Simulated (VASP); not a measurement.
MnO:

```
CELL_PARAMETERS angstrom
3.37170 0.00000 0.00000
-1.68585 2.91998 0.00000
0.00000 0.00000 5.38550
ATOMIC_POSITIONS crystal
Mn 0.33333 0.66667 0.01096
Mn 0.66667 0.33333 0.51096
O 0.33333 0.66667 0.37547
O 0.66667 0.33333 0.87547
```

Base run:

```yaml
Program: VASP 6.6.1
Functional: PBE
Potentials_or_basis: VASP PAW PBE potentials, release 64 (Mn_pv, O)
Cutoff: 520 eV
k_mesh: 9 × 9 × 5
Occupations: fermi-dirac, width 0.05 eV
Spin: no spin polarisation
Hubbard_terms: Mn d U = 4.0 eV
```

Its results: band gap on the k mesh zero (bands 19 and 20 overlap by 0.84 eV); pressure -19.3 GPa; largest force 0.984 eV/Å.

Task: After a change of settings the same cell gave: band gap on the k mesh zero (bands 19 and 20 overlap by 0.38 eV); pressure -28.7 GPa; largest force 0.334 eV/Å. Which change was it?
A. spin from no spin polarisation to collinear spin, ferromagnetic start; further incar settings from ALGO = Normal; EDIFF = 1e-06; NBANDS = 27 to ALGO = Normal; EDIFF = 1e-07; NBANDS = 31
B. spin from no spin polarisation to collinear spin, antiferromagnetic start; further incar settings from ALGO = Normal; EDIFF = 1e-06; NBANDS = 27 to ALGO = Normal; EDIFF = 1e-06; NBANDS = 31
C. hubbard terms from Mn d U = 4.0 eV to none
D. functional from PBE to r2SCAN; hubbard terms from Mn d U = 4.0 eV to none

Result: C.

Caveats: the run has no spin polarisation; the stress differs along the axes, from -24 to -10 GPa (at least some runs); U without spin polarisation on a metal has little footing (at least some runs); the stress differs along the axes, from -31 to -24 GPa (at least some runs); semilocal functionals often make such compounds metallic where correlation or magnetic order opens a gap, which also shifts bond lengths (at least some runs).

Wall time of the runs with 4 atoms in the input: PBE single point, 22 s; PBE+U single point (3 runs), 32 to 58 s each; r2SCAN single point, 89 s. They ran on one MPI rank of Intel Xeon 6975P-C (Granite Rapids). Launch command: `mpirun -np 1 vasp_std > vasp.out`. Each time covers all that its run computed. The hosts were shared, so the times are rough.
